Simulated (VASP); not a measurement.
Set up this calculation in VASP 6.6.1, as the native input.

```
Task                   : single point
Functional             : PBE
Potentials or basis    : VASP PAW PBE potentials, release 64 (Cd, Se)
Cutoff                 : 520 eV
k mesh                 : 3 × 3 × 3
Occupations            : fermi-dirac, width 0.05 eV
Spin                   : no spin polarisation
Dipole correction      : no
Further INCAR settings : ALGO = Normal; EDIFF = 1e-06; NBANDS = 26
```

The structure of CdSe lies in POSCAR:

```
CdSe
1.0
    4.8300020000     -0.7618390000      0.0507320000
    3.1724310000      4.5396260000     -0.3541130000
    0.9508930000      1.3993580000      4.8557940000
Cd Se
2 2
Direct
    0.6455280943      0.0835404702      0.1223603875
    0.9763314111      0.5327240250      0.8644875086
    0.0089843941      0.0944010972      0.5688194061
    0.4403676041      0.5994246624      0.3705087852
```

These files were run (other wordings do the same):

INCAR

```
SYSTEM = CdSe
PREC     = Accurate       ! precision mode
ENCUT    = 520            ! plane-wave cutoff, eV
EDIFF    = 1E-6           ! SCF threshold, eV
ISMEAR   = -1             ! smearing method
SIGMA    = 0.05           ! smearing width, eV
LREAL    = .False.        ! projectors in reciprocal space
LASPH    = .True.         ! aspherical terms in the spheres
NELM     = 80             ! most SCF steps
ALGO     = Normal         ! electronic algorithm
ISIF     = 2              ! what is computed and relaxed
LWAVE    = .False.        ! write WAVECAR
LCHARG   = .False.        ! write CHGCAR
GGA      = PE             ! functional
NBANDS   = 26             ! bands
```

KPOINTS

```
Automatic mesh
0
Gamma
  3 3 3
  0 0 0
```

Potentials or basis: VASP PAW PBE potentials, release 64 (Cd, Se).

Run with:

```sh
$ cat potpaw_PBE.64/Cd/POTCAR potpaw_PBE.64/Se/POTCAR > POTCAR
$ mpirun -np 1 vasp_std > vasp.out
```

It gave:

```yaml
Pressure: -5.4 GPa
Largest_force: 0.746 eV/Å
Band_gap_on_the_k_mesh: zero (bands 18 and 19 overlap by 0.12 eV)
```

Caveat: the k points lie up to 0.48 Å⁻¹ apart.

It took 56 s on 1 thread of Intel Xeon 8259CL, with other jobs on the host, peak memory 0.24 GiB.
